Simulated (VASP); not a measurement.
# Ba (Fm-3m) in VASP: notebook

The runs below take Ba through single point, with PBE.

Program: VASP 6.6.1. These are calculated values, not measurements. Logs are shortened: lines on timing, memory, paths and dates and some standing lists are left out, and cuts for length are marked.

## Step 1: The cell of the first run

Symmetry: Fm-3m, No. 225, cubic system. The conventional cell has a = 6.132 Å, b = 6.132 Å, c = 6.132 Å, α = 90.00°, β = 90.00°, γ = 90.00°. Within 5.7 Å of Ba (site symmetry m-3m) lie 12 Ba at 4.34 Å.

This isn't the form of Ba at room conditions, which is bcc.

## Step 2: Single point, PBE (Mg replaced by Ba, lengths x 1.315, strained)

File INCAR:

```
SYSTEM = Ba
PREC     = Accurate       ! precision mode
ENCUT    = 500            ! plane-wave cutoff, eV
EDIFF    = 1E-6           ! SCF threshold, eV
ISMEAR   = 0              ! smearing method
SIGMA    = 0.1            ! smearing width, eV
LREAL    = .False.        ! projectors in reciprocal space
LASPH    = .True.         ! aspherical terms in the spheres
NELM     = 120            ! most SCF steps
ALGO     = Normal         ! electronic algorithm
ISIF     = 2              ! what is computed and relaxed
LWAVE    = .False.        ! write WAVECAR
LCHARG   = .False.        ! write CHGCAR
GGA      = PE             ! functional
NBANDS   = 11             ! bands
GGA_COMPAT= .False.
```

File KPOINTS:

```
Automatic mesh
0
Gamma
  6 6 6
  0 0 0
```

File POSCAR:

```
Ba
1.0
    0.0000000000      3.0661927949      3.0661927949
    3.0661927949      0.0000000000      3.0661927949
    3.0661927949      3.0661927949      0.0000000000
Ba
1
Direct
    0.0000000000      0.0000000000      0.0000000000
```

Potentials or basis: VASP PAW PBE potentials, release 64 (Ba_sv).

Command:

```console
$ cat potpaw_PBE.64/Ba_sv/POTCAR > POTCAR
$ mpirun -np 1 vasp_std > vasp.out
```

OUTCAR:

```text
SYSTEM = Ba
   PREC = Accurate
   ENCUT = 500
   EDIFF = 1E-6
   ISMEAR = 0
   LREAL = .False.
   LASPH = .True.
   NELM = 120
   ISIF = 2
   GGA = PE

 ion  position               nearest neighbor table
   1  0.000  0.000  0.000-

  LATTYP: Found a face centered cubic cell.
 ALAT       =     6.1323855898

  Lattice vectors:

 A1 = (   0.0000000000,   3.0661927949,   3.0661927949)
 A2 = (   3.0661927949,   0.0000000000,   3.0661927949)
 A3 = (   3.0661927949,   3.0661927949,   0.0000000000)

Analysis of symmetry for initial positions (statically):
=====================================================================
 Subroutine PRICEL returns:
 Original cell was already a primitive cell.

 Routine SETGRP: Setting up the symmetry group for a
 face centered cubic supercell.

 Subroutine GETGRP returns: Found 48 space group operations
 (whereof 48 operations were pure point group operations)
 out of a pool of 48 trial point group operations.

The static configuration has the point symmetry O_h .

Analysis of symmetry for dynamics (positions and initial velocities):
=====================================================================
 Subroutine PRICEL returns:
 Original cell was already a primitive cell.

 Routine SETGRP: Setting up the symmetry group for a
 face centered cubic supercell.

 Subroutine GETGRP returns: Found 48 space group operations
 (whereof 48 operations were pure point group operations)
 out of a pool of 48 trial point group operations.

The dynamic configuration has the point symmetry O_h .

 Subroutine INISYM returns: Found 48 space group operations
 (whereof 48 operations are pure point group operations),
 and found     1 'primitive' translations

----------------------------------------------------------------------------------------

                                     Primitive cell

  volume of cell :      57.6539

  direct lattice vectors                    reciprocal lattice vectors
     0.000000000  3.066192795  3.066192795    -0.163068676  0.163068676  0.163068676
     3.066192795  0.000000000  3.066192795     0.163068676 -0.163068676  0.163068676
     3.066192795  3.066192795  0.000000000     0.163068676  0.163068676 -0.163068676

  length of vectors
     4.336251435  4.336251435  4.336251435     0.282443232  0.282443232  0.282443232

  position of ions in fractional coordinates (direct lattice)
     0.000000000  0.000000000  0.000000000

  ion indices of the primitive-cell ions
   primitive index   ion index
                 1           1

----------------------------------------------------------------------------------------

 KPOINTS: Automatic mesh

Automatic generation of k-mesh.
 Grid dimensions read from file:
 generate k-points for:    6    6    6

 Generating k-lattice:

  Cartesian coordinates                     Fractional coordinates (reciprocal lattice)
    -0.027178113  0.027178113  0.027178113     0.166666667  0.000000000  0.000000000
     0.027178113 -0.027178113  0.027178113     0.000000000  0.166666667  0.000000000
     0.027178113  0.027178113 -0.027178113     0.000000000  0.000000000  0.166666667

  Length of vectors
     0.047073872  0.047073872  0.047073872

  Shift w.r.t. Gamma in fractional coordinates (k-lattice)
     0.000000000  0.000000000  0.000000000

 Subroutine IBZKPT returns following result:
 ===========================================

 Found     16 irreducible k-points:

 Following reciprocal coordinates:
            Coordinates               Weight
  0.000000  0.000000  0.000000      1.000000
  0.166667  0.000000  0.000000      8.000000
  0.333333  0.000000  0.000000      8.000000
  0.500000  0.000000  0.000000      4.000000
  0.166667  0.166667  0.000000      6.000000
  0.333333  0.166667  0.000000     24.000000
[... 8 lines left out ...]
 -0.333333  0.333333  0.166667     24.000000
 -0.333333  0.500000  0.166667     12.000000
   k-points           NKPTS =     16   k-points in BZ     NKDIM =     16   number of bands    NBANDS=     11
   number of dos      NEDOS =    301   number of ions     NIONS =      1
   total plane-waves  NPLWV =  32768
   dimension x,y,z NGX =    32 NGY =   32 NGZ =   32
   dimension x,y,z NGXF=    64 NGYF=   64 NGZF=   64
   ions per type =               1
   NGX,Y,Z   is equivalent  to a cutoff of  12.27, 12.27, 12.27 a.u.
   NGXF,Y,Z  is equivalent  to a cutoff of  24.54, 24.54, 24.54 a.u.
 SYSTEM =  Ba
   PREC   = accura    normal or accurate (medium, high low for compatibility)
   ISTART =      0    job   : 0-new  1-cont  2-samecut
   ICHARG =      2    charge: 1-file 2-atom 10-const
   ISPIN  =      1    spin polarized calculation?
   LNONCOLLINEAR =      F non collinear calculations
   LSORBIT =      F    spin-orbit coupling
   LASPH  =      T    aspherical Exc in radial PAW
   ENCUT  =  500.0 eV  36.75 Ry    6.06 a.u.   7.91  7.91  7.91*2*pi/ulx,y,z
   NELM   =    120;   NELMIN=  2; NELMDL= -5     # of ELM steps
   EDIFF  = 0.1E-05   stopping-criterion for ELM
   LREAL  =      F    real-space projection
   EDIFFG = 0.1E-04   stopping-criterion for IOM
   NSW    =      0    number of steps for IOM
   IBRION =     -1    ionic relax: 0-MD 1-quasi-New 2-CG
   NFREE  =      0    steps in history (QN), initial steepest desc. (CG)
   ISIF   =      2    stress and relaxation
   ISYM   =      2    0-nonsym 1-usesym 2-fastsym
   POTIM  = 0.5000    time-step for ionic-motion
   TEBEG  =    0.0;   TEEND  =   0.0 temperature during run
   PSTRESS=    0.0 pullay stress
   NELECT =      10.0000    total number of electrons
   NUPDOWN=      -1.0000    fix difference up-down
   EMIN   =  10.00;   EMAX   =-10.00  energy-range for DOS
   EFERMI =   0.00;   METHOD = LEGACY
   ISMEAR =     0;   SIGMA  =   0.10  broadening in eV -4-tet -1-fermi 0-gaus
   EFERMI_NEDOS =   21; number of points for ismear=-14 and -15
   IALGO  =     38    algorithm
   IMIX   =      4    mixing-type and parameters
     AMIX     =   0.40;   BMIX     =  1.00
     AMIX_MAG =   1.60;   BMIX_MAG =  1.00
  volume/ion in A,a.u.               =      57.65       389.07
  Fermi-wavevector in a.u.,A,eV,Ry     =   0.912989  1.725298 11.341113  0.833548
  Thomas-Fermi vector in A             =   2.037448
   LORBIT       =      0    0 simple, 1 ext, 2 COOP (PROOUT), +10 PAW based schemes
   GGA     = PE    functional components
   LHFCALC =     F    Hartree Fock is set to
   AEXX    =    0.0000 exact exchange contribution
   IVDW    =     0    specifies the selected vdW correction
   LEPSILON=     F    determine dielectric tensor
   LRPA    =     F    only Hartree local field effects (RPA)
 non-spin polarized calculation
 Gauss-broadening in eV      SIGMA  =   0.10
  energy-cutoff  :      500.00
  volume of cell :       57.65
 maximum number of plane-waves:      1484
   NGX = 15   NGY = 15   NGZ = 15

 number of electron      10.0000000 magnetization

 number of electron       9.9999999 magnetization

 Free energy of the ion-electron system (eV)
  ---------------------------------------------------
  ext. energy  EPLUGINS =         0.00000000
  ---------------------------------------------------
  free energy    TOTEN  =        -1.86338672 eV

  energy without entropy =       -1.84934561  energy(sigma->0) =       -1.85636617

 E-fermi :   2.0662     XC(G=0):  -7.6932

 val. band max:        2.0440180869   @ k =   0.5000   0.3333   0.0000
 cond. band min:       2.0908825778   @ k =   0.3333   0.3333   0.0000
 fundamental gap:      0.0468644909
 Fermi energy:         2.0662153426

 k-point     1 :       0.0000    0.0000    0.0000
  band No.  band energies     occupation
      1     -26.7557      2.00000
      2     -11.6532      2.00000
      3     -11.6532      2.00000
      4     -11.6532      2.00000
      5      -0.8330      2.00000
      6       3.8545      0.00000
      7       3.8545      0.00000
      8       3.8545      0.00000
      9       5.5900      0.00000
     10       5.5900      0.00000
     11       8.1937      0.00000

 k-point     2 :       0.1667    0.0000    0.0000
  band No.  band energies     occupation
      1     -26.7409      2.00000
      2     -11.8166      2.00000
      3     -11.6733      2.00000
      4     -11.6733      2.00000
      5      -0.3161      2.00000
      6       3.3377      0.00000
      7       4.0487      0.00000
      8       4.0487      0.00000
      9       5.3618      0.00000
     10       5.3618      0.00000
     11       8.9136      0.00000

 k-point     3 :       0.3333    0.0000    0.0000
  band No.  band energies     occupation
      1     -26.7112      2.00000
      2     -12.1217      2.00000
      3     -11.7129      2.00000
      4     -11.7129      2.00000
      5       0.6778      2.00000
      6       2.9839      0.00000
      7       3.8892      0.00000
      8       3.8892      0.00000
      9       6.0190      0.00000
     10       6.0190      0.00000
     11       8.0011      0.00000

 k-point     4 :       0.5000    0.0000    0.0000
  band No.  band energies     occupation
      1     -26.6962      2.00000
      2     -12.2651      2.00000
      3     -11.7324      2.00000
      4     -11.7324      2.00000
      5       0.9966      2.00000
      6       3.3234      0.00000
      7       3.6882      0.00000
      8       3.6882      0.00000
      9       6.9246      0.00000
     10       6.9246      0.00000
     11       8.0585      0.00000

 k-point     5 :       0.1667    0.1667    0.0000
  band No.  band energies     occupation
      1     -26.7361      2.00000
      2     -11.8119      2.00000
      3     -11.7088      2.00000
      4     -11.7088      2.00000
      5      -0.1446      2.00000
      6       3.0698      0.00000
      7       4.2932      0.00000
      8       4.2932      0.00000
      9       4.4919      0.00000
     10       5.8642      0.00000
     11       9.7663      0.00000
[... 99 lines left out ...]
 k-point    13 :       0.5000    0.5000    0.0000
  band No.  band energies     occupation
      1     -26.6768      2.00000
      2     -12.2239      2.00000
      3     -11.8705      2.00000
      4     -11.8705      2.00000
      5       1.0594      2.00000
      6       1.7266      2.00000
      7       4.4358      0.00000
      8       6.9496      0.00000
      9       7.3381      0.00000
     10       7.3381      0.00000
     11       8.1230      0.00000

 k-point    14 :       0.5000    0.3333    0.1667
  band No.  band energies     occupation
      1     -26.6915      2.00000
      2     -12.1121      2.00000
      3     -11.9011      2.00000
      4     -11.7871      2.00000
      5       1.5718      2.00000
      6       2.4534      0.00000
      7       2.8911      0.00000
      8       4.9434      0.00000
      9       5.6897      0.00000
     10       7.4842      0.00000
     11       8.9273      0.00000

 k-point    15 :      -0.3333    0.3333    0.1667
  band No.  band energies     occupation
      1     -26.6816      2.00000
      2     -12.1282      2.00000
      3     -11.9754      2.00000
      4     -11.8215      2.00000
      5       2.1332      0.34329
      6       2.2034      0.05229
      7       3.0062      0.00000
      8       4.6246      0.00000
      9       6.3809      0.00000
     10       7.9138      0.00000
     11       7.9571      0.00000

 k-point    16 :      -0.3333    0.5000    0.1667
  band No.  band energies     occupation
      1     -26.6767      2.00000
      2     -12.1394      2.00000
      3     -11.9629      2.00000
      4     -11.8786      2.00000
      5       1.6057      2.00000
      6       2.2239      0.02576
      7       3.4736      0.00000
      8       4.9634      0.00000
      9       7.3448      0.00000
     10       8.0485      0.00000
     11       8.2913      0.00000

------------------------ aborting loop because EDIFF is reached ----------------------------------------

  FORCE on cell =-STRESS in cart. coord.  units (eV):
  Direction    XX          YY          ZZ          XY          YZ          ZX
  --------------------------------------------------------------------------------------
  -------------------------------------------------------------------------------------
  Total        0.3168728      0.3168728      0.3168728      0.0000000      0.0000000     -0.0000000
  in kB        8.8057671      8.8057671      8.8057671      0.0000000      0.0000000     -0.0000000
  external PRESSURE =       8.8057671 kB  Pullay stress =       0.0000000 kB

 VOLUME and BASIS-vectors are now :
 -----------------------------------------------------------------------------
  energy-cutoff  :      500.00
  volume of cell :       57.65
      direct lattice vectors                 reciprocal lattice vectors
     0.000000000  3.066192795  3.066192795    -0.163068676  0.163068676  0.163068676
     3.066192795  0.000000000  3.066192795     0.163068676 -0.163068676  0.163068676
     3.066192795  3.066192795  0.000000000     0.163068676  0.163068676 -0.163068676

 POSITION                                       TOTAL-FORCE (eV/Angst)
 -----------------------------------------------------------------------------------
      0.00000      0.00000      0.00000         0.000000      0.000000     -0.000000
 -----------------------------------------------------------------------------------
    total drift:                                0.000000      0.000000     -0.000000

  FREE ENERGIE OF THE ION-ELECTRON SYSTEM (eV)
  ---------------------------------------------------
  free  energy   TOTEN  =        -1.8633867225 eV

  energy  without entropy=       -1.8493456106  energy(sigma->0) =       -1.85636617
```

Run time: 9.7 s. Hardware: 1 thread of Intel Xeon Platinum 8259CL at 2.50GHz (Skylake/Cascade Lake), shared host; peak memory 0.17 GiB.

What came out:

```
Free energy            : -1.8634 eV
Pressure               : 0.9 GPa
Band gap on the k mesh : zero (bands 5 and 6 overlap by 0.41 eV)
```

Caveat: the cell differs from its parent crystal (Mg replaced by Ba, lengths x 1.315, strained); spin-orbit coupling is left out, which moves the levels of the heavy elements.

## Step 3: Single point, PBE (Mg replaced by Ba, lengths x 1.315, strained)

File INCAR:

```
SYSTEM = Ba
PREC = Accurate
ENCUT = 500
EDIFF = 1E-6
ISMEAR = 0
SIGMA = 0.1
LREAL = .False.
LASPH = .True.
NELM = 120
ALGO = Normal
ISIF = 2
LWAVE = .False.
LCHARG = .False.
GGA = PE
NBANDS = 11
GGA_COMPAT = .False.
```

File KPOINTS:

```
regular mesh
0
Gamma
  12 12 12
  0 0 0
```

POSCAR is that of step 2.

Potentials or basis: VASP PAW PBE potentials, release 64 (Ba_sv).

Command:

```console
$ cat potpaw_PBE.64/Ba_sv/POTCAR > POTCAR
$ mpirun -np 1 vasp_std > vasp.out
```

Run time: 31 s. Hardware: 1 thread of Intel Xeon Platinum 8259CL at 2.50GHz (Skylake/Cascade Lake), shared host; peak memory 0.19 GiB.

Results (log left out):

```
Free energy            : -1.8741 eV
Pressure               : 1.1 GPa
Band gap on the k mesh : zero (bands 5 and 6 overlap by 0.41 eV)
```

Levels at points of the mesh, in eV from the Fermi level:
```
           k point  band 2  band 3  band 4  band 5  band 6  band 7  band 8  band 9
(0.00, 0.00, 0.00)  -13.65  -13.65  -13.65   -2.82    1.86    1.86    1.86    3.59
(0.50, 0.00, 0.00)  -14.26  -13.73  -13.73   -1.00    1.33    1.69    1.69    4.93
(0.50, 0.50, 0.00)  -14.22  -13.87  -13.87   -0.93   -0.27    2.44    4.95    5.34
```

Caveat: the cell differs from its parent crystal (Mg replaced by Ba, lengths x 1.315, strained); spin-orbit coupling is left out, which moves the levels of the heavy elements.

The gap in the log of VASP goes by the Fermi energy; the results here count the filled bands.